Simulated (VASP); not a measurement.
# Tl2Zn (P6/mmm) in VASP: notebook

The runs below take Tl2Zn through single point, with PBE.

Program: VASP 6.6.1. These are calculated values, not measurements. Logs are shortened: lines on timing, memory, paths and dates and some standing lists are left out, and cuts for length are marked.

## (1) The cell of the first run

Symmetry: P6/mmm, No. 191, hexagonal system. Conventional cell: a = 3.345 Å, b = 3.345 Å, c = 8.878 Å, α = 90.00°, β = 90.00°, γ = 120.00°. Within 3.7 Å of Zn (site symmetry 6/mmm) lie 2 Tl at 2.84 Å and 6 Zn at 3.34 Å. Within 3.7 Å of Tl (site symmetry 6mm) lie 1 Zn at 2.84 Å and 7 Tl at 3.20 to 3.34 Å.

The cell was generated, and may not be a known phase.

## (2) Single point, PBE

File INCAR:

```
SYSTEM = Tl2Zn
PREC = Accurate ; ENCUT = 500
EDIFF = 1E-6 ; ISMEAR = 0
SIGMA = 0.2 ; LREAL = .False.
LASPH = .True. ; NELM = 120
ALGO = Normal ; ISIF = 2
LWAVE = .False. ; LCHARG = .False.
GGA = PE ; NBANDS = 26
GGA_COMPAT = .False.
```

File KPOINTS:

```
regular mesh
0
Gamma
  6 6 3
  0 0 0
```

File POSCAR:

```
Tl2Zn
1.0
    3.3445845610      0.0000000027      0.0000000000
   -1.6722922828      2.8964951936      0.0000000000
    0.0000000000      0.0000000000      8.8780076350
Zn Tl
1 2
Direct
    0.0000000000      0.0000000000      0.5000000000
    0.0000000000      0.0000000000      0.1804981338
    0.0000000000      0.0000000000      0.8195018662
```

Potentials or basis: VASP PAW PBE potentials, release 64 (Zn, Tl_d).

The run is started by

```sh
cat potpaw_PBE.64/Zn/POTCAR potpaw_PBE.64/Tl_d/POTCAR > POTCAR
mpirun -np 1 vasp_std > vasp.out
```

OUTCAR:

```text
SYSTEM = Tl2Zn
   PREC = Accurate
   ENCUT = 500
   EDIFF = 1E-6
   ISMEAR = 0
   LREAL = .False.
   LASPH = .True.
   NELM = 120
   ISIF = 2
   GGA = PE

 ion  position               nearest neighbor table
   1  0.000  0.000  0.500-   2 2.84   3 2.84
   2  0.000  0.000  0.180-   1 2.84   3 3.20
   3  0.000  0.000  0.820-   1 2.84   2 3.20

  LATTYP: Found a hexagonal cell.
 ALAT       =     3.3445845610
 C/A-ratio  =     2.6544425692

  Lattice vectors:

 A1 = (   3.3445845610,   0.0000000027,   0.0000000000)
 A2 = (  -1.6722922828,   2.8964951936,   0.0000000000)
 A3 = (   0.0000000000,   0.0000000000,   8.8780076350)

Analysis of symmetry for initial positions (statically):
=====================================================================
 Subroutine PRICEL returns:
 Original cell was already a primitive cell.

 Routine SETGRP: Setting up the symmetry group for a
 hexagonal supercell.

 Subroutine GETGRP returns: Found 24 space group operations
 (whereof 24 operations were pure point group operations)
 out of a pool of 24 trial point group operations.

The static configuration has the point symmetry D_6h.

Analysis of symmetry for dynamics (positions and initial velocities):
=====================================================================
 Subroutine PRICEL returns:
 Original cell was already a primitive cell.

 Routine SETGRP: Setting up the symmetry group for a
 hexagonal supercell.

 Subroutine GETGRP returns: Found 24 space group operations
 (whereof 24 operations were pure point group operations)
 out of a pool of 24 trial point group operations.

The dynamic configuration has the point symmetry D_6h.

 Subroutine INISYM returns: Found 24 space group operations
 (whereof 24 operations are pure point group operations),
 and found     1 'primitive' translations

----------------------------------------------------------------------------------------

                                     Primitive cell

  volume of cell :      86.0063

  direct lattice vectors                    reciprocal lattice vectors
     3.344584561  0.000000003  0.000000000     0.298990796  0.172622417  0.000000000
    -1.672292283  2.896495194  0.000000000    -0.000000000  0.345244833  0.000000000
     0.000000000  0.000000000  8.878007635     0.000000000  0.000000000  0.112637885

  length of vectors
     3.344584561  3.344584561  8.878007635     0.345244833  0.345244833  0.112637885

  position of ions in fractional coordinates (direct lattice)
     0.000000000  0.000000000  0.500000000
     0.000000000  0.000000000  0.180498134
     0.000000000  0.000000000  0.819501866

  ion indices of the primitive-cell ions
   primitive index   ion index
                 1           1
                 2           2
                 3           3

----------------------------------------------------------------------------------------

 KPOINTS: regular mesh

Automatic generation of k-mesh.
 Grid dimensions read from file:
 generate k-points for:    6    6    3

 Generating k-lattice:

  Cartesian coordinates                     Fractional coordinates (reciprocal lattice)
     0.049831799  0.028770403  0.000000000     0.166666667  0.000000000  0.000000000
    -0.000000000  0.057540806  0.000000000    -0.000000000  0.166666667  0.000000000
     0.000000000  0.000000000  0.037545962     0.000000000  0.000000000  0.333333333

  Length of vectors
     0.057540806  0.057540806  0.037545962

  Shift w.r.t. Gamma in fractional coordinates (k-lattice)
     0.000000000  0.000000000  0.000000000

 Subroutine IBZKPT returns following result:
 ===========================================

 Found     14 irreducible k-points:

 Following reciprocal coordinates:
            Coordinates               Weight
  0.000000  0.000000  0.000000      1.000000
  0.166667  0.000000  0.000000      6.000000
  0.333333  0.000000  0.000000      6.000000
  0.500000  0.000000  0.000000      3.000000
  0.166667  0.166667  0.000000      6.000000
  0.333333  0.166667  0.000000     12.000000
  0.333333  0.333333  0.000000      2.000000
  0.000000  0.000000  0.333333      2.000000
  0.166667  0.000000  0.333333     12.000000
  0.333333  0.000000  0.333333     12.000000
  0.500000  0.000000  0.333333      6.000000
  0.166667  0.166667  0.333333     12.000000
  0.333333  0.166667  0.333333     24.000000
  0.333333  0.333333  0.333333      4.000000
   k-points           NKPTS =     14   k-points in BZ     NKDIM =     14   number of bands    NBANDS=     26
   number of dos      NEDOS =    301   number of ions     NIONS =      3
   total plane-waves  NPLWV =  40320
   dimension x,y,z NGX =    24 NGY =   24 NGZ =   70
   dimension x,y,z NGXF=    48 NGYF=   48 NGZF=  140
   ions per type =               1   2
   NGX,Y,Z   is equivalent  to a cutoff of  11.93, 11.93, 13.11 a.u.
   NGXF,Y,Z  is equivalent  to a cutoff of  23.86, 23.86, 26.22 a.u.
 SYSTEM =  Tl2Zn
   PREC   = accura    normal or accurate (medium, high low for compatibility)
   ISTART =      0    job   : 0-new  1-cont  2-samecut
   ICHARG =      2    charge: 1-file 2-atom 10-const
   ISPIN  =      1    spin polarized calculation?
   LNONCOLLINEAR =      F non collinear calculations
   LSORBIT =      F    spin-orbit coupling
   LASPH  =      T    aspherical Exc in radial PAW
   ENCUT  =  500.0 eV  36.75 Ry    6.06 a.u.   6.10  6.10 16.19*2*pi/ulx,y,z
   NELM   =    120;   NELMIN=  2; NELMDL= -5     # of ELM steps
   EDIFF  = 0.1E-05   stopping-criterion for ELM
   LREAL  =      F    real-space projection
   EDIFFG = 0.1E-04   stopping-criterion for IOM
   NSW    =      0    number of steps for IOM
   IBRION =     -1    ionic relax: 0-MD 1-quasi-New 2-CG
   NFREE  =      0    steps in history (QN), initial steepest desc. (CG)
   ISIF   =      2    stress and relaxation
   ISYM   =      2    0-nonsym 1-usesym 2-fastsym
   POTIM  = 0.5000    time-step for ionic-motion
   TEBEG  =    0.0;   TEEND  =   0.0 temperature during run
   PSTRESS=    0.0 pullay stress
   NELECT =      38.0000    total number of electrons
   NUPDOWN=      -1.0000    fix difference up-down
   EMIN   =  10.00;   EMAX   =-10.00  energy-range for DOS
   EFERMI =   0.00;   METHOD = LEGACY
   ISMEAR =     0;   SIGMA  =   0.20  broadening in eV -4-tet -1-fermi 0-gaus
   EFERMI_NEDOS =   21; number of points for ismear=-14 and -15
   IALGO  =     38    algorithm
   IMIX   =      4    mixing-type and parameters
     AMIX     =   0.40;   BMIX     =  1.00
     AMIX_MAG =   1.60;   BMIX_MAG =  1.00
  volume/ion in A,a.u.               =      28.67       193.47
  Fermi-wavevector in a.u.,A,eV,Ry     =   1.246883  2.356268 21.153227  1.554718
  Thomas-Fermi vector in A             =   2.381041
   LORBIT       =      0    0 simple, 1 ext, 2 COOP (PROOUT), +10 PAW based schemes
   GGA     = PE    functional components
   LHFCALC =     F    Hartree Fock is set to
   AEXX    =    0.0000 exact exchange contribution
   IVDW    =     0    specifies the selected vdW correction
   LEPSILON=     F    determine dielectric tensor
   LRPA    =     F    only Hartree local field effects (RPA)
 non-spin polarized calculation
 Gauss-broadening in eV      SIGMA  =   0.20
  energy-cutoff  :      500.00
  volume of cell :       86.01
 maximum number of plane-waves:      2205
   NGX = 13   NGY = 13   NGZ = 33

 number of electron      37.9999977 magnetization

 Free energy of the ion-electron system (eV)
  ---------------------------------------------------
  ext. energy  EPLUGINS =         0.00000000
  ---------------------------------------------------
  free energy    TOTEN  =        -4.88785204 eV

  energy without entropy =       -4.84902771  energy(sigma->0) =       -4.86843988

 E-fermi :   4.2021     XC(G=0):  -9.6101

 val. band max:        4.1304956913   @ k =   0.3333   0.1667   0.3333
 cond. band min:       4.2220817810   @ k =   0.3333   0.3333   0.3333
 fundamental gap:      0.0915860897
 Fermi energy:         4.2021373070

 k-point     1 :       0.0000    0.0000    0.0000
  band No.  band energies     occupation
      1      -7.7272      2.00000
      2      -7.4549      2.00000
      3      -7.3522      2.00000
      4      -7.3522      2.00000
      5      -7.3296      2.00000
      6      -7.3296      2.00000
[... 18 lines left out ...]
     25      15.3427      0.00000
     26      15.6364      0.00000

 k-point     2 :       0.1667    0.0000    0.0000
  band No.  band energies     occupation
      1      -7.6525      2.00000
      2      -7.4244      2.00000
      3      -7.3882      2.00000
      4      -7.2634      2.00000
      5      -7.2171      2.00000
      6      -7.1969      2.00000
[... 18 lines left out ...]
     25      13.8345      0.00000
     26      14.1083      0.00000

 k-point     3 :       0.3333    0.0000    0.0000
  band No.  band energies     occupation
      1      -7.6435      2.00000
      2      -7.5531      2.00000
      3      -7.3770      2.00000
      4      -7.3655      2.00000
      5      -7.1783      2.00000
      6      -7.1290      2.00000
[... 18 lines left out ...]
     25      11.9244      0.00000
     26      12.8908      0.00000

 k-point     4 :       0.5000    0.0000    0.0000
  band No.  band energies     occupation
      1      -7.6920      2.00000
      2      -7.6205      2.00000
      3      -7.4681      2.00000
      4      -7.3177      2.00000
      5      -7.2532      2.00000
      6      -7.1501      2.00000
[... 18 lines left out ...]
     25      11.1678      0.00000
     26      11.6114      0.00000

 k-point     5 :       0.1667    0.1667    0.0000
  band No.  band energies     occupation
      1      -7.5484      2.00000
      2      -7.4199      2.00000
      3      -7.3900      2.00000
      4      -7.3091      2.00000
      5      -7.2407      2.00000
      6      -7.1382      2.00000
[... 18 lines left out ...]
     25      10.3983      0.00000
     26      11.0271      0.00000

 k-point     6 :       0.3333    0.1667    0.0000
  band No.  band energies     occupation
      1      -7.5381      2.00000
      2      -7.4456      2.00000
      3      -7.4173      2.00000
      4      -7.3358      2.00000
      5      -7.2133      2.00000
      6      -7.2038      2.00000
[... 18 lines left out ...]
     25       8.5526      0.00000
     26       9.5123      0.00000

 k-point     7 :       0.3333    0.3333    0.0000
  band No.  band energies     occupation
      1      -7.3964      2.00000
      2      -7.3424      2.00000
      3      -7.3424      2.00000
      4      -7.1699      2.00000
      5      -7.1699      2.00000
      6      -7.1671      2.00000
[... 18 lines left out ...]
     25       8.8505      0.00000
     26       9.6053      0.00000

 k-point     8 :       0.0000    0.0000    0.3333
  band No.  band energies     occupation
      1      -7.7107      2.00000
      2      -7.4679      2.00000
      3      -7.3521      2.00000
      4      -7.3521      2.00000
      5      -7.3296      2.00000
      6      -7.3296      2.00000
[... 18 lines left out ...]
     25      14.3420      0.00000
     26      15.7154      0.00000

 k-point     9 :       0.1667    0.0000    0.3333
  band No.  band energies     occupation
      1      -7.6350      2.00000
      2      -7.4291      2.00000
      3      -7.3861      2.00000
      4      -7.2759      2.00000
      5      -7.2170      2.00000
      6      -7.1970      2.00000
[... 18 lines left out ...]
     25      12.9425      0.00000
     26      12.9641      0.00000

 k-point    10 :       0.3333    0.0000    0.3333
  band No.  band energies     occupation
      1      -7.6369      2.00000
      2      -7.5545      2.00000
      3      -7.3781      2.00000
      4      -7.3473      2.00000
      5      -7.1775      2.00000
      6      -7.1310      2.00000
[... 18 lines left out ...]
     25      11.2134      0.00000
     26      12.0844      0.00000

 k-point    11 :       0.5000    0.0000    0.3333
  band No.  band energies     occupation
      1      -7.6884      2.00000
      2      -7.6216      2.00000
      3      -7.4695      2.00000
      4      -7.2949      2.00000
      5      -7.2516      2.00000
      6      -7.1521      2.00000
[... 18 lines left out ...]
     25      10.5344      0.00000
     26      11.4759      0.00000

 k-point    12 :       0.1667    0.1667    0.3333
  band No.  band energies     occupation
      1      -7.5284      2.00000
      2      -7.4198      2.00000
      3      -7.3902      2.00000
      4      -7.3101      2.00000
      5      -7.2521      2.00000
      6      -7.1401      2.00000
[... 18 lines left out ...]
     25      10.3135      0.00000
     26      11.9304      0.00000

 k-point    13 :       0.3333    0.1667    0.3333
  band No.  band energies     occupation
      1      -7.5298      2.00000
      2      -7.4468      2.00000
      3      -7.4187      2.00000
      4      -7.3197      2.00000
      5      -7.2118      2.00000
      6      -7.2056      2.00000
[... 18 lines left out ...]
     25      10.2320      0.00000
     26      10.9057      0.00000

 k-point    14 :       0.3333    0.3333    0.3333
  band No.  band energies     occupation
      1      -7.3716      2.00000
      2      -7.3441      2.00000
      3      -7.3441      2.00000
      4      -7.1688      2.00000
      5      -7.1688      2.00000
      6      -7.1670      2.00000
[... 18 lines left out ...]
     25       7.0922      0.00000
     26      11.2169      0.00000

------------------------ aborting loop because EDIFF is reached ----------------------------------------

  FORCE on cell =-STRESS in cart. coord.  units (eV):
  Direction    XX          YY          ZZ          XY          YZ          ZX
  --------------------------------------------------------------------------------------
  -------------------------------------------------------------------------------------
  Total        0.2977606      0.2977606     -0.0041523      0.0000000     -0.0000000     -0.0000000
  in kB        5.5468618      5.5468618     -0.0773507      0.0000000     -0.0000000     -0.0000000
  external PRESSURE =       3.6721243 kB  Pullay stress =       0.0000000 kB

 VOLUME and BASIS-vectors are now :
 -----------------------------------------------------------------------------
  energy-cutoff  :      500.00
  volume of cell :       86.01
      direct lattice vectors                 reciprocal lattice vectors
     3.344584561  0.000000003  0.000000000     0.298990796  0.172622417  0.000000000
    -1.672292283  2.896495194  0.000000000    -0.000000000  0.345244833  0.000000000
     0.000000000  0.000000000  8.878007635     0.000000000  0.000000000  0.112637885

 POSITION                                       TOTAL-FORCE (eV/Angst)
 -----------------------------------------------------------------------------------
      0.00000      0.00000      4.43900        -0.000000     -0.000000      0.000000
      0.00000      0.00000      1.60246        -0.000000     -0.000000     -0.054490
      0.00000      0.00000      7.27554         0.000000      0.000000      0.054490
 -----------------------------------------------------------------------------------
    total drift:                                0.000000      0.000000      0.000000

  FREE ENERGIE OF THE ION-ELECTRON SYSTEM (eV)
  ---------------------------------------------------
  free  energy   TOTEN  =        -4.8878520418 eV

  energy  without entropy=       -4.8490277131  energy(sigma->0) =       -4.86843988
```

Wall time 20 s (1 thread of Intel Xeon Platinum 8375C at 2.90GHz (Ice Lake), shared host); peak memory 0.2 GiB.

What came out:

```yaml
Free_energy: -4.8879 eV
Pressure: 0.4 GPa
Largest_force: 0.054 eV/Å
Band_gap_on_the_k_mesh: zero (bands 19 and 20 overlap by 3.03 eV)
```

Forces on the atoms (eV/Å):
```
Zn   0.000  0.000  0.000
Tl   0.000  0.000 -0.054
Tl   0.000  0.000  0.054
```

Stress tensor (GPa, compression positive):
```
 0.55  0.00  0.00
 0.00  0.55  0.00
 0.00  0.00 -0.01
```

Caveat: the k points lie up to 0.36 Å⁻¹ apart, too coarse for converged energies and pressures of a metal; spin-orbit coupling is left out, which moves the levels of the heavy elements.

(Continued in part 2 of 2.)

The gap in the log of VASP goes by the Fermi energy; the results here count the filled bands.